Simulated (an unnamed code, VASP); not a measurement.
C in VASP and in the unnamed code

```
CELL_PARAMETERS angstrom
7.14000 0.00000 0.00000
0.00000 7.14000 0.00000
0.00000 0.00000 7.14000
ATOMIC_POSITIONS crystal
C 0.49816 0.99966 0.99908
C 0.62564 0.12486 0.12679
C 0.74970 0.24949 0.00068
C 0.87449 0.37316 0.12699
C 0.73884 0.99068 0.24054
C 0.99844 0.00077 0.00069
C 0.12249 0.12540 0.12682
C 0.24997 0.25060 0.99910
C 0.37440 0.37490 0.12527
C 0.49924 0.49997 0.00019
C 0.62437 0.62472 0.12531
C 0.74857 0.74930 0.99921
C 0.87365 0.87709 0.12700
C 0.24865 0.00065 0.25055
C 0.37407 0.12513 0.37503
C 0.49949 0.24961 0.25055
C 0.62566 0.37334 0.37530
C 0.74969 0.49947 0.25068
C 0.87406 0.62513 0.37503
C 0.49949 0.00064 0.49951
C 0.62564 0.12540 0.62327
C 0.73885 0.25956 0.50954
C 0.87366 0.37317 0.62307
C 0.74970 0.00076 0.74939
C 0.87408 0.12512 0.87503
C 0.99957 0.50096 0.99921
C 0.12378 0.62555 0.12531
C 0.24890 0.75029 0.00019
C 0.37374 0.87536 0.12527
C 0.00928 0.25962 0.24056
C 0.12249 0.37337 0.37477
C 0.24997 0.50108 0.24956
C 0.37408 0.62512 0.37504
C 0.49817 0.74919 0.24956
C 0.62565 0.87691 0.37476
C 0.00930 0.99062 0.50946
C 0.12249 0.12487 0.62325
C 0.24865 0.24962 0.49952
C 0.37375 0.37490 0.62480
C 0.49818 0.50107 0.50050
C 0.62438 0.62554 0.62475
C 0.74970 0.75079 0.49939
C 0.87449 0.87710 0.62307
C 0.24997 0.99967 0.75097
C 0.37406 0.12513 0.87503
C 0.49817 0.25061 0.75099
C 0.62437 0.37486 0.87545
C 0.74858 0.50096 0.75086
C 0.87407 0.62513 0.87503
C 0.99844 0.75078 0.25067
C 0.12250 0.87689 0.37530
C 0.99845 0.49948 0.49940
C 0.12378 0.62472 0.62476
C 0.24998 0.74918 0.50052
C 0.37440 0.87537 0.62480
C 0.99846 0.24949 0.74938
C 0.12377 0.37485 0.87462
C 0.24891 0.49998 0.74988
C 0.37407 0.62513 0.87504
C 0.49924 0.75029 0.74988
C 0.62437 0.87541 0.87462
C 0.99957 0.74931 0.75086
C 0.12377 0.87541 0.87545
```

Alike in both runs: functional PBE; k mesh 2 × 2 × 2; occupations gaussian, width 0.05 eV; no spin polarisation.

The unnamed code relaxed the structure, and its values are those at the end. VASP's run is a single point on that final structure, the one shown.

|  | VASP | unnamed code |
| --- | --- | --- |
| version | VASP 6.6.1 | unnamed code |
| potentials or method | VASP PAW PBE potentials, release 64 (C) | scalar-relativistic, plane waves, PAW |
| plane-wave cutoff (eV) | 520 | 420 |
| valence electrons in the cell | 252 | 252 |

VASP gave:

```
rms of the force components (eV/Å) : 0.007
```

Q: Which values does the unnamed code return?

A: rms of the force components (eV/Å): 0.003.

The functional is the same, so the differences come from potentials, cutoffs and numerics.

The k mesh is coarse, so the values compare programs but aren't converged.

How long it took:

|  | VASP | unnamed code |
| --- | --- | --- |
| wall time | not given | 65 s |
| run on | 1 core | 4 threads |
| processor | Intel Xeon Platinum 8488C (Sapphire Rapids) | Arm Neoverse V1 |
| launch command | `mpirun -np 1 vasp_std > vasp.out` | `dft run input.yaml --threads 4 --pin off --max-ram 10240MiB --backend cpu --events-out ev --progress --plain --runs-dir out` |

Each run was timed once on a shared host, so it is rough. The unnamed code's time covers its whole relaxation, of 8 steps. The unnamed code was a development build. These times show the scale of the cost.
